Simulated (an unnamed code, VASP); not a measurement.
## Two plane-wave programs on Y2P

```
CELL_PARAMETERS angstrom
1.96389 1.13385 6.20553
-1.96389 1.13385 6.20553
0.00000 -2.26770 6.20553
ATOMIC_POSITIONS crystal
Y 0.75077 0.75077 0.75077
Y 0.24923 0.24923 0.24923
P 0.00000 0.00000 0.00000
```

Alike in both runs: functional PBE; k mesh 6 × 6 × 6; occupations gaussian, width 0.1 eV; no spin polarisation.

The unnamed code relaxed the structure, and its values are those at the end. VASP's run is a single point on that final structure, the one shown.

|  | VASP | unnamed code |
| --- | --- | --- |
| version | VASP 6.6.1 | unnamed code |
| potentials or method | VASP PAW PBE potentials, release 64 (Y_sv, P) | scalar-relativistic, plane waves, PAW |
| plane-wave cutoff (eV) | 500 | 420 |
| valence electrons in the cell | 27 | 27 |

```csv
,VASP,unnamed code,unnamed code less VASP
gap on the k mesh at the Fermi level (eV),none,none,-
pressure (GPa),-0.3,-0.2,+0.08
rms of the force components (eV/Å),0.003,0.004,+0.0012
```

A gap of «none» marks a metal or a gap that the smearing closes.

Run times:

- unnamed code: 16 s of wall time on 1 thread of an Arm Neoverse V1, started by `dft run input.yaml --threads 1 --pin off --max-ram 2560MiB --backend cpu --events-out ev --progress --plain --runs-dir out`.

Each run was timed once on a shared host, so it is rough. The unnamed code's time covers its whole relaxation, of 6 steps. The unnamed code was a development build. These times show the scale of the cost.
